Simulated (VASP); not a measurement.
# Ta4Al (R-3m) in VASP: single point with PBE

Aim: the single point of Ta4Al with PBE.

Everything below comes from runs of VASP 6.6.1. Logs are shortened: lines on timing, memory, paths and dates and some standing lists are left out, and cuts for length are marked.

### Step 1. The cell of the first run

The structure is trigonal, space group R-3m (No. 166). The conventional cell has a = 4.664 Å, b = 4.664 Å, c = 14.244 Å, α = 90.00°, β = 90.00°, γ = 120.00°. Ta (site symmetry 3m) has 11 Ta at 2.82 to 3.31 Å and 3 Al at 2.86 Å within 3.7 Å. Within 3.7 Å of Ta (site symmetry 3m) lie 10 Ta at 2.82 to 3.31 Å and 4 Al at 2.89 to 3.27 Å. Within 3.8 Å of Al (site symmetry -3m) lie 14 Ta at 2.86 to 3.27 Å.

### Step 2. Single point, PBE

INCAR reads:

```
PREC = Accurate ; ENCUT = 500
EDIFF = 1E-6 ; ISMEAR = 0
SIGMA = 0.2 ; LREAL = F
LASPH = T ; NELM = 120
ALGO = Normal ; ISIF = 2
LWAVE = F ; LCHARG = F
GGA = PE ; NBANDS = 32
GGA_COMPAT = F
```

KPOINTS reads:

```
regular mesh
0
Gamma
  4 4 4
```

POSCAR reads:

```
Ta4Al
1.0
    2.3317631590      1.3462440876      4.7480496984
   -2.3317631590      1.3462440876      4.7480496984
    0.0000000000     -2.6924881751      4.7480496984
Ta Al
4 1
Direct
    0.4009190266      0.4009190266      0.4009190266
    0.5990809734      0.5990809734      0.5990809734
    0.7972610460      0.7972610460      0.7972610460
    0.2027389540      0.2027389540      0.2027389540
    0.0000000000      0.0000000000      0.0000000000
```

Potentials or basis: VASP PAW PBE potentials, release 64 (Ta_pv, Al).

Run with:

```sh
$ cat potpaw_PBE.64/Ta_pv/POTCAR potpaw_PBE.64/Al/POTCAR > POTCAR
$ mpirun -np 1 vasp_std > vasp.out
```

OUTCAR:

```text
PREC = Accurate
   ENCUT = 500
   EDIFF = 1E-6
   ISMEAR = 0
   LREAL = F
   LASPH = T
   NELM = 120
   ISIF = 2
   GGA = PE

 ion  position               nearest neighbor table
   1  0.401  0.401  0.401-   2 2.82   4 2.82   3 2.84   3 2.84   3 2.84   5 2.86   5 2.86   5 2.86
                             4 3.31   4 3.31   4 3.31   2 3.31   2 3.31   2 3.31
   2  0.599  0.599  0.599-   1 2.82   3 2.82   4 2.84   4 2.84   4 2.84   5 2.86   5 2.86   5 2.86
                             3 3.31   3 3.31   3 3.31   1 3.31   1 3.31   1 3.31
   3  0.797  0.797  0.797-   2 2.82   1 2.84   1 2.84   1 2.84   4 2.88   4 2.88   4 2.88   5 2.89
                             5 3.27   5 3.27   5 3.27   2 3.31   2 3.31   2 3.31
   4  0.203  0.203  0.203-   1 2.82   2 2.84   2 2.84   2 2.84   3 2.88   3 2.88   3 2.88   5 2.89
                             5 3.27   5 3.27   5 3.27   1 3.31   1 3.31   1 3.31
   5  0.000  0.000  0.000-   2 2.86   2 2.86   1 2.86   1 2.86   2 2.86   1 2.86   4 2.89   3 2.89
                             3 3.27   4 3.27   3 3.27   4 3.27   3 3.27   4 3.27

  LATTYP: Found a trigonal (rhomboedric) cell.
 ALAT       =     5.4583393547
 COS(alpha) =     0.6350126587

  Lattice vectors:

 A1 = (   2.3317631590,   1.3462440876,   4.7480496984)
 A2 = (  -2.3317631590,   1.3462440876,   4.7480496984)
 A3 = (   0.0000000000,  -2.6924881751,   4.7480496984)

Analysis of symmetry for initial positions (statically):
=====================================================================
 Subroutine PRICEL returns:
 Original cell was already a primitive cell.

 Routine SETGRP: Setting up the symmetry group for a
 trigonal (rhombohedral) supercell.

 Subroutine GETGRP returns: Found 12 space group operations
 (whereof 12 operations were pure point group operations)
 out of a pool of 12 trial point group operations.

The static configuration has the point symmetry D_3d.

Analysis of symmetry for dynamics (positions and initial velocities):
=====================================================================
 Subroutine PRICEL returns:
 Original cell was already a primitive cell.

 Routine SETGRP: Setting up the symmetry group for a
 trigonal (rhombohedral) supercell.

 Subroutine GETGRP returns: Found 12 space group operations
 (whereof 12 operations were pure point group operations)
 out of a pool of 12 trial point group operations.

The dynamic configuration has the point symmetry D_3d.

 Subroutine INISYM returns: Found 12 space group operations
 (whereof 12 operations are pure point group operations),
 and found     1 'primitive' translations

----------------------------------------------------------------------------------------

                                     Primitive cell

  volume of cell :      89.4283

  direct lattice vectors                    reciprocal lattice vectors
     2.331763159  1.346244088  4.748049698     0.214430011  0.123801225  0.070204264
    -2.331763159  1.346244088  4.748049698    -0.214430011  0.123801225  0.070204264
     0.000000000 -2.692488175  4.748049698     0.000000000 -0.247602449  0.070204264

  length of vectors
     5.458339355  5.458339355  5.458339355     0.257362801  0.257362801  0.257362801

  position of ions in fractional coordinates (direct lattice)
     0.400919027  0.400919027  0.400919027
     0.599080973  0.599080973  0.599080973
     0.797261046  0.797261046  0.797261046
     0.202738954  0.202738954  0.202738954
     0.000000000  0.000000000  0.000000000

  ion indices of the primitive-cell ions
   primitive index   ion index
                 1           1
                 2           2
                 3           3
                 4           4
                 5           5

----------------------------------------------------------------------------------------

 KPOINTS: regular mesh

Automatic generation of k-mesh.
 Grid dimensions read from file:
 generate k-points for:    4    4    4

 Generating k-lattice:

  Cartesian coordinates                     Fractional coordinates (reciprocal lattice)
     0.053607503  0.030950306  0.017551066     0.250000000 -0.000000000 -0.000000000
    -0.053607503  0.030950306  0.017551066    -0.000000000  0.250000000 -0.000000000
     0.000000000 -0.061900612  0.017551066     0.000000000  0.000000000  0.250000000

  Length of vectors
     0.064340700  0.064340700  0.064340700

  Shift w.r.t. Gamma in fractional coordinates (k-lattice)
     0.000000000  0.000000000  0.000000000

 Subroutine IBZKPT returns following result:
 ===========================================

 Found     13 irreducible k-points:

 Following reciprocal coordinates:
            Coordinates               Weight
  0.000000  0.000000  0.000000      1.000000
  0.250000  0.000000  0.000000      6.000000
  0.500000  0.000000  0.000000      3.000000
  0.250000  0.250000  0.000000      6.000000
  0.500000  0.250000  0.000000     12.000000
 -0.250000  0.250000  0.000000      6.000000
  0.500000  0.500000  0.000000      3.000000
  0.250000  0.250000  0.250000      2.000000
  0.500000  0.250000  0.250000      6.000000
 -0.250000  0.250000  0.250000      6.000000
  0.500000  0.500000  0.250000      6.000000
 -0.250000  0.500000  0.250000      6.000000
  0.500000  0.500000  0.500000      1.000000
   k-points           NKPTS =     13   k-points in BZ     NKDIM =     13   number of bands    NBANDS=     32
   number of dos      NEDOS =    301   number of ions     NIONS =      5
   total plane-waves  NPLWV =  64000
   dimension x,y,z NGX =    40 NGY =   40 NGZ =   40
   dimension x,y,z NGXF=    80 NGYF=   80 NGZF=   80
   ions per type =               4   1
   NGX,Y,Z   is equivalent  to a cutoff of  12.18, 12.18, 12.18 a.u.
   NGXF,Y,Z  is equivalent  to a cutoff of  24.37, 24.37, 24.37 a.u.
 SYSTEM =  unknown system
   PREC   = accura    normal or accurate (medium, high low for compatibility)
   ISTART =      0    job   : 0-new  1-cont  2-samecut
   ICHARG =      2    charge: 1-file 2-atom 10-const
   ISPIN  =      1    spin polarized calculation?
   LNONCOLLINEAR =      F non collinear calculations
   LSORBIT =      F    spin-orbit coupling
   LASPH  =      T    aspherical Exc in radial PAW
   ENCUT  =  500.0 eV  36.75 Ry    6.06 a.u.   9.95  9.95  9.95*2*pi/ulx,y,z
   NELM   =    120;   NELMIN=  2; NELMDL= -5     # of ELM steps
   EDIFF  = 0.1E-05   stopping-criterion for ELM
   LREAL  =      F    real-space projection
   EDIFFG = 0.1E-04   stopping-criterion for IOM
   NSW    =      0    number of steps for IOM
   IBRION =     -1    ionic relax: 0-MD 1-quasi-New 2-CG
   NFREE  =      0    steps in history (QN), initial steepest desc. (CG)
   ISIF   =      2    stress and relaxation
   ISYM   =      2    0-nonsym 1-usesym 2-fastsym
   POTIM  = 0.5000    time-step for ionic-motion
   TEBEG  =    0.0;   TEEND  =   0.0 temperature during run
   PSTRESS=    0.0 pullay stress
   NELECT =      47.0000    total number of electrons
   NUPDOWN=      -1.0000    fix difference up-down
   EMIN   =  10.00;   EMAX   =-10.00  energy-range for DOS
   EFERMI =   0.00;   METHOD = LEGACY
   ISMEAR =     0;   SIGMA  =   0.20  broadening in eV -4-tet -1-fermi 0-gaus
   EFERMI_NEDOS =   21; number of points for ismear=-14 and -15
   IALGO  =     38    algorithm
   IMIX   =      4    mixing-type and parameters
     AMIX     =   0.40;   BMIX     =  1.00
     AMIX_MAG =   1.60;   BMIX_MAG =  1.00
  volume/ion in A,a.u.               =      17.89       120.70
  Fermi-wavevector in a.u.,A,eV,Ry     =   1.321141  2.496595 23.747796  1.745414
  Thomas-Fermi vector in A             =   2.450916
   LORBIT       =      0    0 simple, 1 ext, 2 COOP (PROOUT), +10 PAW based schemes
   GGA     = PE    functional components
   LHFCALC =     F    Hartree Fock is set to
   AEXX    =    0.0000 exact exchange contribution
   IVDW    =     0    specifies the selected vdW correction
   LEPSILON=     F    determine dielectric tensor
   LRPA    =     F    only Hartree local field effects (RPA)
 non-spin polarized calculation
 Gauss-broadening in eV      SIGMA  =   0.20
  energy-cutoff  :      500.00
  volume of cell :       89.43
 maximum number of plane-waves:      2292
   NGX = 19   NGY = 19   NGZ = 19

 number of electron      47.0000004 magnetization

 Free energy of the ion-electron system (eV)
  ---------------------------------------------------
  ext. energy  EPLUGINS =         0.00000000
  ---------------------------------------------------
  free energy    TOTEN  =       -51.13018403 eV

  energy without entropy =      -51.02677781  energy(sigma->0) =      -51.07848092

 E-fermi :   5.8588     XC(G=0): -12.1201

 val. band max:        5.8325941883   @ k =   0.5000   0.5000   0.2500
 cond. band min:       5.8599325683   @ k =   0.5000   0.5000   0.2500
 fundamental gap:      0.0273383800
 Fermi energy:         5.8588165330

 k-point     1 :       0.0000    0.0000    0.0000
  band No.  band energies     occupation
      1     -28.3641      2.00000
      2     -28.2375      2.00000
      3     -28.2375      2.00000
      4     -28.1244      2.00000
      5     -28.1244      2.00000
      6     -28.0626      2.00000
[... 24 lines left out ...]
     31      10.1373      0.00000
     32      10.1373      0.00000

 k-point     2 :       0.2500    0.0000    0.0000
  band No.  band energies     occupation
      1     -28.4201      2.00000
      2     -28.2881      2.00000
      3     -28.2199      2.00000
      4     -28.1348      2.00000
      5     -28.1282      2.00000
      6     -28.0078      2.00000
[... 24 lines left out ...]
     31      10.0006      0.00000
     32      10.1585      0.00000

 k-point     3 :       0.5000    0.0000    0.0000
  band No.  band energies     occupation
      1     -28.4657      2.00000
      2     -28.3243      2.00000
      3     -28.1656      2.00000
      4     -28.1565      2.00000
      5     -28.1002      2.00000
      6     -27.9971      2.00000
[... 24 lines left out ...]
     31       9.5605      0.00000
     32       9.6036      0.00000

 k-point     4 :       0.2500    0.2500    0.0000
  band No.  band energies     occupation
      1     -28.3754      2.00000
      2     -28.3504      2.00000
      3     -28.2193      2.00000
      4     -28.1399      2.00000
      5     -28.0610      2.00000
      6     -27.9715      2.00000
[... 24 lines left out ...]
     31      10.1022      0.00000
     32      10.1081      0.00000

 k-point     5 :       0.5000    0.2500    0.0000
  band No.  band energies     occupation
      1     -28.4200      2.00000
      2     -28.3158      2.00000
      3     -28.2311      2.00000
      4     -28.1991      2.00000
      5     -28.0609      2.00000
      6     -27.9181      2.00000
[... 24 lines left out ...]
     31       9.7566      0.00000
     32       9.8666      0.00000

 k-point     6 :      -0.2500    0.2500    0.0000
  band No.  band energies     occupation
      1     -28.4392      2.00000
      2     -28.2979      2.00000
      3     -28.2784      2.00000
      4     -28.1842      2.00000
      5     -28.0007      2.00000
      6     -27.9202      2.00000
[... 24 lines left out ...]
     31       9.5294      0.00000
     32      10.2403      0.00000

 k-point     7 :       0.5000    0.5000    0.0000
  band No.  band energies     occupation
      1     -28.4218      2.00000
      2     -28.3352      2.00000
      3     -28.2257      2.00000
      4     -28.1400      2.00000
      5     -28.0350      2.00000
      6     -27.9962      2.00000
[... 24 lines left out ...]
     31      10.0571      0.00000
     32      10.2336      0.00000

 k-point     8 :       0.2500    0.2500    0.2500
  band No.  band energies     occupation
      1     -28.3000      2.00000
      2     -28.2334      2.00000
      3     -28.2334      2.00000
      4     -28.1351      2.00000
      5     -28.1351      2.00000
      6     -28.0577      2.00000
[... 24 lines left out ...]
     31      10.2644      0.00000
     32      10.2644      0.00000

 k-point     9 :       0.5000    0.2500    0.2500
  band No.  band energies     occupation
      1     -28.3448      2.00000
      2     -28.2879      2.00000
      3     -28.2550      2.00000
      4     -28.1415      2.00000
      5     -28.1279      2.00000
      6     -27.9303      2.00000
[... 24 lines left out ...]
     31      10.1164      0.00000
     32      10.2029      0.00000

 k-point    10 :      -0.2500    0.2500    0.2500
  band No.  band energies     occupation
      1     -28.3948      2.00000
      2     -28.3828      2.00000
      3     -28.2508      2.00000
      4     -28.0976      2.00000
      5     -28.0865      2.00000
      6     -27.9120      2.00000
[... 24 lines left out ...]
     31       9.6482      0.00000
     32       9.9799      0.00000

 k-point    11 :       0.5000    0.5000    0.2500
  band No.  band energies     occupation
      1     -28.3515      2.00000
      2     -28.2799      2.00000
      3     -28.2541      2.00000
      4     -28.1140      2.00000
      5     -28.0667      2.00000
      6     -28.0117      2.00000
[... 24 lines left out ...]
     31      10.0729      0.00000
     32      10.4952      0.00000

 k-point    12 :      -0.2500    0.5000    0.2500
  band No.  band energies     occupation
      1     -28.3614      2.00000
      2     -28.3571      2.00000
      3     -28.2264      2.00000
      4     -28.1771      2.00000
      5     -28.1288      2.00000
      6     -27.8513      2.00000
[... 24 lines left out ...]
     31      10.0861      0.00000
     32      10.2165      0.00000

 k-point    13 :       0.5000    0.5000    0.5000
  band No.  band energies     occupation
      1     -28.2283      2.00000
      2     -28.2269      2.00000
      3     -28.2269      2.00000
      4     -28.1486      2.00000
      5     -28.1486      2.00000
      6     -28.0226      2.00000
[... 24 lines left out ...]
     31      10.4558      0.00000
     32      10.4559      0.00000

------------------------ aborting loop because EDIFF is reached ----------------------------------------

  FORCE on cell =-STRESS in cart. coord.  units (eV):
  Direction    XX          YY          ZZ          XY          YZ          ZX
  --------------------------------------------------------------------------------------
  -------------------------------------------------------------------------------------
  Total        0.1515481      0.1515481     -0.2625492      0.0000000     -0.0000000      0.0000000
  in kB        2.7151027      2.7151027     -4.7037746      0.0000000     -0.0000000      0.0000000
  external PRESSURE =       0.2421436 kB  Pullay stress =       0.0000000 kB

 VOLUME and BASIS-vectors are now :
 -----------------------------------------------------------------------------
  energy-cutoff  :      500.00
  volume of cell :       89.43
      direct lattice vectors                 reciprocal lattice vectors
     2.331763159  1.346244088  4.748049698     0.214430011  0.123801225  0.070204264
    -2.331763159  1.346244088  4.748049698    -0.214430011  0.123801225  0.070204264
     0.000000000 -2.692488175  4.748049698     0.000000000 -0.247602449  0.070204264

 POSITION                                       TOTAL-FORCE (eV/Angst)
 -----------------------------------------------------------------------------------
      0.00000      0.00000      5.71075         0.000000     -0.000000     -0.003712
      0.00000      0.00000      8.53340         0.000000      0.000000      0.003712
      0.00000      0.00000     11.35631         0.000000      0.000000      0.039656
      0.00000      0.00000      2.88784         0.000000     -0.000000     -0.039656
      0.00000      0.00000      0.00000         0.000000      0.000000     -0.000000
 -----------------------------------------------------------------------------------
    total drift:                               -0.000000      0.000000     -0.000000

  FREE ENERGIE OF THE ION-ELECTRON SYSTEM (eV)
  ---------------------------------------------------
  free  energy   TOTEN  =       -51.1301840326 eV

  energy  without entropy=      -51.0267778136  energy(sigma->0) =      -51.07848092
```

Run time: 38 s. Hardware: 1 thread of Intel Xeon 8481C, shared host; peak memory 0.24 GiB.

Results:

* Free energy: -51.1302 eV
* Pressure: 0.0 GPa
* Largest force: 0.040 eV/Å
* Band gap on the k mesh: zero (an odd number of electrons rules out a gap without spin polarisation)

Forces in eV/Å, atoms in the order of the input:
```
Ta   0.000  0.000 -0.004
Ta   0.000  0.000  0.004
Ta   0.000  0.000  0.040
Ta   0.000  0.000 -0.040
Al   0.000  0.000  0.000
```

Caveat: the k points lie up to 0.40 Å⁻¹ apart, too coarse for converged energies and pressures of a metal; spin-orbit coupling is left out, which moves the levels of the heavy elements.

The gap in the log of VASP goes by the Fermi energy; the results here count the filled bands.